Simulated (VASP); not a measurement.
Set up this calculation in VASP 6.6.1, as the native input.

| Property | Result |
| --- | --- |
| Task | single point |
| Functional | PBE |
| Potentials or basis | VASP PAW PBE potentials, release 64 (Si, O) |
| Cutoff | 520 eV |
| k mesh | 2 × 2 × 2 |
| Occupations | fermi-dirac, width 0.05 eV |
| Spin | collinear spin, ferromagnetic start |
| Starting moments | [0.0, 0.0, 0.0, 0.0, 0.0, 0.0, 0.0, 0.0, 0.0, 0.0, 0.0, 0.0, 0.0, 0.0, 0.0, 0.0, 1.0] μB |
| Dipole correction | no |
| Further INCAR settings | LREAL = Auto; ALGO = Normal; EDIFF = 1e-06; NBANDS = 53 |

The structure of Si16O (a cell with a defect) lies in POSCAR:

```
Si16O
1.0
    0.0000000000      5.4300000000      5.4300000000
    5.4300000000      0.0000000000      5.4300000000
    5.4300000000      5.4300000000      0.0000000000
Si O
16 1
Direct
    0.0032765842     -0.0084043941      0.0033087579
    0.1433109415      0.0825439324      0.1432969427
   -0.0299644482      0.0167054562      0.5170403320
    0.1143825684      0.1296699268      0.6299787445
   -0.0084128353      0.4910774522     -0.0082528071
    0.1157984787      0.6155205515      0.1160520114
    0.0030609137      0.5030130345      0.4922356379
    0.1433878396      0.6432908070      0.5825469860
    0.5168076591      0.0168213085     -0.0297115123
    0.6299619008      0.1299599394      0.1142774009
    0.4881955490     -0.0116945417      0.4880877031
    0.6124895802      0.1127193676      0.6128041400
    0.4919000363      0.5032896997      0.0033257421
    0.5830895120      0.6432871959      0.1431632107
    0.5168499664      0.4702360982      0.5168927804
    0.6297026221      0.6145375881      0.6299734608
    0.2970147316      0.7970108777      0.2975718691
```

The input as run:

INCAR

```
SYSTEM = Si16O
PREC     = Accurate       ! precision mode
ENCUT    = 520            ! plane-wave cutoff, eV
EDIFF    = 1E-6           ! SCF threshold, eV
ISMEAR   = -1             ! smearing method
SIGMA    = 0.05           ! smearing width, eV
LREAL    = Auto         
LASPH    = .True.         ! aspherical terms in the spheres
NELM     = 150            ! most SCF steps
ALGO     = Normal         ! electronic algorithm
ISIF     = 2              ! what is computed and relaxed
LWAVE    = .False.        ! write WAVECAR
LCHARG   = .False.        ! write CHGCAR
ISPIN    = 2              ! spin polarisation
MAGMOM   = 0 0 0 0 0 0 0 0 0 0 0 0 0 0 0 0 1 ! initial moments
LORBIT   = 11             ! projections on sites
GGA      = PE             ! functional
NBANDS   = 53             ! bands
```

KPOINTS

```
regular mesh
0
Gamma
  2 2 2
  0 0 0
```

Potentials or basis: VASP PAW PBE potentials, release 64 (Si, O).

Command:

```bash
$ cat potpaw_PBE.64/Si/POTCAR potpaw_PBE.64/O/POTCAR > POTCAR
$ mpirun -np 1 vasp_std > vasp.out
```

It gave:

```
Pressure                                              : 3.4 GPa
Largest force                                         : 0.051 eV/Å
Band gap on the k mesh                                : zero (filled and empty bands overlap)
Net moment                                            : 0.00 μB per cell
Valence electrons inside the program's atomic spheres : Si 1.70, 1.62, 1.71, 1.61, 1.69, 1.76 (each value once); O 5.00
```

Caveat: the k points lie up to 0.50 Å⁻¹ apart.

Run time: 6.1 min on 1 thread of Intel(R) Xeon(R) Platinum 8488C (Sapphire Rapids), with other jobs on the host, peak memory 0.7 GiB.
